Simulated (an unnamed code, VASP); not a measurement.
# One calculation of MgSe, two programs

```xyz
4
Lattice="3.8858 0.0000 0.0000 -1.9429 3.3652 0.0000 0.0000 0.0000 6.4580" Properties=species:S:1:pos:R:3 pbc="T T T"
Mg    0.0000    0.0000    0.0000
Mg    0.0000    0.0000    3.2290
Se    0.0000    2.2435    1.6145
Se    1.9429    1.1217    4.8435
```

Alike in both runs: task single point; functional PBE; k mesh 6 × 6 × 4; occupations gaussian, width 0.1 eV; no spin polarisation.

|  | VASP | unnamed code |
| --- | --- | --- |
| version | VASP 6.6.1 | unnamed code |
| potentials or method | VASP PAW PBE potentials, release 64 (Mg, Se), cutoff 600 eV | scalar-relativistic, plane waves, PAW |
| valence electrons in the cell | 16 | 52 |

VASP gave:

* gap on the k mesh at the Fermi level (eV): 2.20
* least direct gap on the mesh (eV): 2.20
* pressure (GPa): -0.5
* traceless stress, the component that is largest in VASP (GPa): 0.04

Estimate the unnamed code's values.

gap on the k mesh at the Fermi level (eV): 2.21; least direct gap on the mesh (eV): 2.21; pressure (GPa): -0.4; traceless stress, the component that is largest in VASP (GPa): 0.08.

With one functional, cell and mesh, what is left measures potentials, basis and numerics. VASP's potentials hold 16 valence electrons a cell and the unnamed code's 52, so a difference there can come from the potentials and not from the codes.

Time and hardware:

|  | VASP | unnamed code |
| --- | --- | --- |
| wall time | not given | 2.6 s |
| run on | 1 core | 1 thread |
| processor | Intel Xeon Platinum 8375C (Ice Lake) | Intel Xeon at 2.3 GHz |
| launch command | `mpirun -np 1 vasp_std > vasp.out` | `dft run input.yaml --threads 1 --pin off --max-ram 2304MiB --backend cpu --events-out ev --progress --plain --runs-dir out` |

Each time is that of a single run on a host shared with other jobs, which can slow it. A run may also have computed things that aren't shown. The unnamed code was a development build. These times show the scale of the cost.
